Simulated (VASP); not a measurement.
# C in VASP: single point with PBEsol+D3(BJ)

Aim: the single point of C with PBEsol+D3(BJ).

Everything below comes from runs of VASP 6.6.1. Logs are shortened: lines on timing, memory, paths and dates and some standing lists are left out, and cuts for length are marked.

**1. The cell of the first run**

The cell holds a slab with vacuum, 14 atoms: a = 6.344 Å, b = 6.344 Å, c = 21.080 Å, α = 90.00°, β = 90.00°, γ = 120.00°.

**2. Single point, PBEsol+D3(BJ)**

INCAR reads:

```
  PREC = Accurate
  ENCUT = 520
  EDIFF = 1E-6
  ISMEAR = 0
  SIGMA = 0.04
  LREAL = F
  LASPH = T
  NELM = 120
  ALGO = Normal
  ISIF = 2
  LWAVE = F
  LCHARG = F
  LDIPOL = T
  IDIPOL = 3
  DIPOL = 0.5 0.5 0.645
  GGA = PS
  IVDW = 12
  NBANDS = 41
  GGA_COMPAT = F
  NELMDL = -8
```

KPOINTS reads:

```
Automatic mesh
0
Gamma
  6 6 1
```

POSCAR reads:

```
C
1.0
    0.0000000000      6.3435864768      0.0000000000
   -5.4937070400     -3.1717932384      0.0000000000
    0.0000000000      0.0000000000     21.0800000000
C
14
Direct
    0.5238096667      0.9523810000      0.6448257693
    0.3809570181      0.2380777481      0.6448256828
    0.6666756117      0.6666623641      0.6438676417
    0.9524140088      0.0952607273      0.6448108318
    0.8095355969      0.3809239828      0.6448107471
    0.0952602336      0.8095283824      0.6448257065
    0.2380772566      0.5238023943      0.6448108154
    0.4761681599      0.7142777337      0.6443051243
    0.3333423006     -0.0000043126      0.6449675572
    0.6190602519      0.4285395222      0.6443050136
    0.9047984442      0.8571698245      0.6443050949
    0.7619252906      0.1428723314      0.6449647918
    0.0476359396      0.5714127215      0.6449647360
    0.1904656663      0.2857020392      0.6449647771
```

Potentials or basis: VASP PAW PBE potentials, release 64 (C).

Started as:

```console
$ cat potpaw_PBE.64/C/POTCAR > POTCAR
$ mpirun -np 1 vasp_std > vasp.out
```

OUTCAR:

```text
PREC = Accurate
   ENCUT = 520
   EDIFF = 1E-6
   ISMEAR = 0
   LREAL = F
   LASPH = T
   NELM = 120
   ISIF = 2
   GGA = PS
   IVDW = 12
   NELMDL = -8
 IVDW          = 12

 ion  position               nearest neighbor table
   1  0.524  0.952  0.645-   9 1.38   8 1.38  12 1.38
   2  0.381  0.238  0.645-   9 1.38  10 1.38  14 1.38
   3  0.667  0.667  0.644-   8 1.38  11 1.38  10 1.38
   4  0.952  0.095  0.645-  14 1.38  11 1.38  12 1.38
   5  0.810  0.381  0.645-  12 1.38  10 1.38  13 1.38
   6  0.095  0.810  0.645-   9 1.38  11 1.38  13 1.38
   7  0.238  0.524  0.645-  13 1.38   8 1.38  14 1.38
   8  0.476  0.714  0.644-   7 1.38   1 1.38   3 1.38
   9  0.333  1.000  0.645-   6 1.38   2 1.38   1 1.38
  10  0.619  0.429  0.644-   5 1.38   2 1.38   3 1.38
  11  0.905  0.857  0.644-   4 1.38   6 1.38   3 1.38
  12  0.762  0.143  0.645-   5 1.38   4 1.38   1 1.38
  13  0.048  0.571  0.645-   7 1.38   5 1.38   6 1.38
  14  0.190  0.286  0.645-   4 1.38   7 1.38   2 1.38

  LATTYP: Found a hexagonal cell.
 ALAT       =     6.3435864768
 C/A-ratio  =     3.3230413232

  Lattice vectors:

 A1 = (   0.0000000000,   6.3435864768,   0.0000000000)
 A2 = (  -5.4937070400,  -3.1717932384,   0.0000000000)
 A3 = (   0.0000000000,   0.0000000000,  21.0800000000)

Analysis of symmetry for initial positions (statically):
=====================================================================
 Subroutine PRICEL returns:
 Original cell was already a primitive cell.

 Routine SETGRP: Setting up the symmetry group for a
 hexagonal supercell.

 Subroutine GETGRP returns: Found  3 space group operations
 (whereof  1 operations were pure point group operations)
 out of a pool of 24 trial point group operations.

The static configuration has the point symmetry C_1 .
 The point group associated with its full space group is C_3 .

Analysis of symmetry for dynamics (positions and initial velocities):
=====================================================================
 Subroutine PRICEL returns:
 Original cell was already a primitive cell.

 Routine SETGRP: Setting up the symmetry group for a
 hexagonal supercell.

 Subroutine GETGRP returns: Found  3 space group operations
 (whereof  1 operations were pure point group operations)
 out of a pool of 24 trial point group operations.

The dynamic configuration has the point symmetry C_1 .
 The point group associated with its full space group is C_3 .

 Subroutine INISYM returns: Found  3 space group operations
 (whereof  1 operations are pure point group operations),
 and found     1 'primitive' translations

----------------------------------------------------------------------------------------

                                     Primitive cell

  volume of cell :     734.6339

  direct lattice vectors                    reciprocal lattice vectors
     0.000000000  6.343586477  0.000000000    -0.091013226  0.157639531  0.000000000
    -5.493707040 -3.171793238  0.000000000    -0.182026452  0.000000000  0.000000000
     0.000000000  0.000000000 21.080000000     0.000000000  0.000000000  0.047438330

  length of vectors
     6.343586477  6.343586477 21.080000000     0.182026452  0.182026452  0.047438330

  position of ions in fractional coordinates (direct lattice)
     0.523809667  0.952381000  0.644825769
     0.380957018  0.238077748  0.644825683
     0.666675612  0.666662364  0.643867642
     0.952414009  0.095260727  0.644810832
     0.809535597  0.380923983  0.644810747
     0.095260234  0.809528382  0.644825707
     0.238077257  0.523802394  0.644810815
     0.476168160  0.714277734  0.644305124
     0.333342301  0.999995687  0.644967557
     0.619060252  0.428539522  0.644305014
     0.904798444  0.857169824  0.644305095
     0.761925291  0.142872331  0.644964792
     0.047635940  0.571412722  0.644964736
     0.190465666  0.285702039  0.644964777

  ion indices of the primitive-cell ions
   primitive index   ion index
                 1           1
                 2           2
                 3           3
                 4           4
                 5           5
                 6           6
                 7           7
                 8           8
                 9           9
                10          10
                11          11
                12          12
                13          13
                14          14

----------------------------------------------------------------------------------------

 KPOINTS: Automatic mesh

Automatic generation of k-mesh.
 Grid dimensions read from file:
 generate k-points for:    6    6    1

 Generating k-lattice:

  Cartesian coordinates                     Fractional coordinates (reciprocal lattice)
    -0.015168871  0.026273255  0.000000000     0.166666667  0.000000000  0.000000000
    -0.030337742  0.000000000  0.000000000     0.000000000  0.166666667  0.000000000
     0.000000000  0.000000000  0.047438330     0.000000000  0.000000000  1.000000000

  Length of vectors
     0.030337742  0.030337742  0.047438330

  Shift w.r.t. Gamma in fractional coordinates (k-lattice)
     0.000000000  0.000000000  0.000000000

 Subroutine IBZKPT returns following result:
 ===========================================

 Found      8 irreducible k-points:

 Following reciprocal coordinates:
            Coordinates               Weight
  0.000000  0.000000  0.000000      1.000000
  0.166667  0.000000  0.000000      6.000000
  0.333333  0.000000  0.000000      6.000000
  0.500000 -0.000000  0.000000      3.000000
  0.166667  0.166667  0.000000      6.000000
  0.333333  0.166667  0.000000      6.000000
 -0.333333  0.500000  0.000000      6.000000
  0.333333  0.333333  0.000000      2.000000
   k-points           NKPTS =      8   k-points in BZ     NKDIM =      8   number of bands    NBANDS=     41
   number of dos      NEDOS =    301   number of ions     NIONS =     14
   total plane-waves  NPLWV = 368640
   dimension x,y,z NGX =    48 NGY =   48 NGZ =  160
   dimension x,y,z NGXF=    96 NGYF=   96 NGZF=  320
   ions per type =              14
   NGX,Y,Z   is equivalent  to a cutoff of  12.58, 12.58, 12.62 a.u.
   NGXF,Y,Z  is equivalent  to a cutoff of  25.16, 25.16, 25.24 a.u.
 SYSTEM =  unknown system
   PREC   = accura    normal or accurate (medium, high low for compatibility)
   ISTART =      0    job   : 0-new  1-cont  2-samecut
   ICHARG =      2    charge: 1-file 2-atom 10-const
   ISPIN  =      1    spin polarized calculation?
   LNONCOLLINEAR =      F non collinear calculations
   LSORBIT =      F    spin-orbit coupling
   LASPH  =      T    aspherical Exc in radial PAW
   ENCUT  =  520.0 eV  38.22 Ry    6.18 a.u.  11.79 11.79 39.19*2*pi/ulx,y,z
   NELM   =    120;   NELMIN=  2; NELMDL= -8     # of ELM steps
   EDIFF  = 0.1E-05   stopping-criterion for ELM
   LREAL  =      F    real-space projection
   EDIFFG = 0.1E-04   stopping-criterion for IOM
   NSW    =      0    number of steps for IOM
   IBRION =     -1    ionic relax: 0-MD 1-quasi-New 2-CG
   NFREE  =      0    steps in history (QN), initial steepest desc. (CG)
   ISIF   =      2    stress and relaxation
   ISYM   =      2    0-nonsym 1-usesym 2-fastsym
   POTIM  = 0.5000    time-step for ionic-motion
   TEBEG  =    0.0;   TEEND  =   0.0 temperature during run
   PSTRESS=    0.0 pullay stress
   NELECT =      56.0000    total number of electrons
   NUPDOWN=      -1.0000    fix difference up-down
   EMIN   =  10.00;   EMAX   =-10.00  energy-range for DOS
   EFERMI =   0.00;   METHOD = LEGACY
   ISMEAR =     0;   SIGMA  =   0.04  broadening in eV -4-tet -1-fermi 0-gaus
   EFERMI_NEDOS =   21; number of points for ismear=-14 and -15
   IALGO  =     38    algorithm
   IMIX   =      4    mixing-type and parameters
     AMIX     =   0.40;   BMIX     =  1.00
     AMIX_MAG =   1.60;   BMIX_MAG =  1.00
  volume/ion in A,a.u.               =      52.47       354.11
  Fermi-wavevector in a.u.,A,eV,Ry     =   0.694140  1.311735  6.555703  0.481831
  Thomas-Fermi vector in A             =   1.776550
   LORBIT       =      0    0 simple, 1 ext, 2 COOP (PROOUT), +10 PAW based schemes
   GGA     = PS    functional components
   LHFCALC =     F    Hartree Fock is set to
   AEXX    =    0.0000 exact exchange contribution
   IVDW    =    12    specifies the selected vdW correction
   LEPSILON=     F    determine dielectric tensor
   LRPA    =     F    only Hartree local field effects (RPA)
 non-spin polarized calculation
 Gauss-broadening in eV      SIGMA  =   0.04
  energy-cutoff  :      520.00
  volume of cell :      734.63
 maximum number of plane-waves:     19837
   NGX = 23   NGY = 23   NGZ = 79

 dipolmoment           0.000000      0.000000      0.000011 electrons x Angstroem

 number of electron      56.0000001 magnetization

 dipolmoment           0.000000      0.000000     -0.000003 electrons x Angstroem

 Free energy of the ion-electron system (eV)
  ---------------------------------------------------
  ext. energy  EPLUGINS =         0.00000000
  ---------------------------------------------------
  free energy    TOTEN  =      -134.28099152 eV

  energy without entropy =     -134.27848401  energy(sigma->0) =     -134.27973776

 E-fermi :  -2.6099     XC(G=0):  -2.0725

 val. band max:       -2.6099223474   @ k =   0.3333   0.3333   0.0000
 cond. band min:      -2.6099105188   @ k =   0.3333   0.3333   0.0000
 fundamental gap:      0.0000118286
 Fermi energy:        -2.6099164331

 k-point     1 :       0.0000    0.0000    0.0000
  band No.  band energies     occupation
      1     -22.7774      2.00000
      2     -19.3032      2.00000
      3     -19.3025      2.00000
      4     -19.3025      2.00000
      5     -19.3006      2.00000
      6     -19.3005      2.00000
[... 32 lines left out ...]
     39       2.8107      0.00000
     40       4.3367      0.00000

 k-point     2 :       0.1667    0.0000    0.0000
  band No.  band energies     occupation
      1     -22.6789      2.00000
      2     -20.3460      2.00000
      3     -19.7749      2.00000
      4     -19.7725      2.00000
      5     -18.6503      2.00000
      6     -18.6456      2.00000
[... 32 lines left out ...]
     39       3.4347      0.00000
     40       3.8817      0.00000

 k-point     3 :       0.3333    0.0000    0.0000
  band No.  band energies     occupation
      1     -22.3840      2.00000
      2     -21.2132      2.00000
      3     -20.0596      2.00000
      4     -20.0576      2.00000
      5     -17.8288      2.00000
      6     -17.8254      2.00000
[... 164 lines left out ...]
 k-point     7 :      -0.3333    0.5000    0.0000
  band No.  band energies     occupation
      1     -22.0899      2.00000
      2     -21.5043      2.00000
      3     -20.9229      2.00000
      4     -19.2046      2.00000
      5     -18.0980      2.00000
      6     -17.1142      2.00000
[... 32 lines left out ...]
     39       3.4038      0.00000
     40       3.4080      0.00000

 k-point     8 :       0.3333    0.3333    0.0000
  band No.  band energies     occupation
      1     -21.6026      2.00000
      2     -21.6021      2.00000
      3     -21.6004      2.00000
      4     -18.1860      2.00000
      5     -18.1860      2.00000
      6     -18.1858      2.00000
[... 32 lines left out ...]
     39       3.2700      0.00000
     40       3.2700      0.00000
 [bands above 40 left out]

------------------------ aborting loop because EDIFF is reached ----------------------------------------

 vacuum level on the upper side and lower side of the slab       (xc-potential included)        -0.099        -0.099

 Edisp (eV)   -0.67976

 E8    (eV) :    -0.3499

  FORCE on cell =-STRESS in cart. coord.  units (eV):
  Direction    XX          YY          ZZ          XY          YZ          ZX
  --------------------------------------------------------------------------------------
  -------------------------------------------------------------------------------------
  Total      27.17401    27.17401    -0.08744    -0.00000     0.00000     0.00000
  in kB      59.26432    59.26432    -0.19070    -0.00000     0.00000     0.00000
  external pressure =       39.45 kB  Pullay stress =        0.00 kB

 VOLUME and BASIS-vectors are now :
 -----------------------------------------------------------------------------
  energy-cutoff  :      520.00
  volume of cell :      734.63
      direct lattice vectors                 reciprocal lattice vectors
     0.000000000  6.343586477  0.000000000    -0.091013226  0.157639531  0.000000000
    -5.493707040 -3.171793238  0.000000000    -0.182026452  0.000000000  0.000000000
     0.000000000  0.000000000 21.080000000     0.000000000  0.000000000  0.047438330

 POSITION                                       TOTAL-FORCE (eV/Angst)
 -----------------------------------------------------------------------------------
     -5.23210      0.30208     13.59293         0.000473      0.007030     -0.021865
     -1.30793      1.66150     13.59293        -0.006325     -0.003105     -0.021865
     -3.66245      2.11460     13.57273        -0.000000     -0.000000      0.054255
     -0.52333      5.73957     13.59261         0.009431     -0.007249      0.003781
     -2.09268      3.92715     13.59261        -0.010993     -0.004542      0.003781
     -4.44731     -1.96337     13.59293         0.005851     -0.003925     -0.021865
     -2.87762     -0.15113     13.59261         0.001563      0.011792      0.003781
     -3.92403      0.75507     13.58195        -0.001129      0.010514      0.022738
     -5.49368     -1.05719     13.59592        -0.000000     -0.000000      0.009424
     -2.35427      2.56782     13.58195        -0.008541     -0.006234      0.022738
     -4.70904      3.02090     13.58195         0.009670     -0.004280      0.022738
     -0.78490      4.38018     13.59586         0.013268      0.000984     -0.025881
     -3.13917     -1.51022     13.59586        -0.005782     -0.011983     -0.025881
     -1.56956      0.30205     13.59586        -0.007487      0.010999     -0.025881
 -----------------------------------------------------------------------------------
    total drift:                               -0.000098     -0.000518      0.000299

  FREE ENERGIE OF THE ION-ELECTRON SYSTEM (eV)
  ---------------------------------------------------
  free  energy   TOTEN  =      -134.9607555021 eV

  energy  without entropy=     -134.9582479929  energy(sigma->0) =     -134.95950175

 vacuum level on the upper side and lower side of the slab         1.405         1.405
```

It took 7 min on 1 thread of Intel Xeon (Emerald Rapids), shared host; peak memory 0.78 GiB.

Results:

```yaml
Free_energy: -134.9608 eV
Largest_force: 0.054 eV/Å
Band_gap_on_the_k_mesh: zero (filled and empty bands touch)
Dispersion_energy_per_atom: -0.049 eV
```

Forces in eV/Å, atoms in the order of the input:
```
C    0.000  0.007 -0.022
C   -0.006 -0.003 -0.022
C    0.000  0.000  0.054
C    0.009 -0.007  0.004
C   -0.011 -0.005  0.004
C    0.006 -0.004 -0.022
C    0.002  0.012  0.004
C   -0.001  0.011  0.023
C    0.000  0.000  0.009
C   -0.009 -0.006  0.023
C    0.010 -0.004  0.023
C    0.013  0.001 -0.026
C   -0.006 -0.012 -0.026
C   -0.007  0.011 -0.026
```

Caveat: the PAW data sets were made with another functional, which shifts forces and pressure a little.
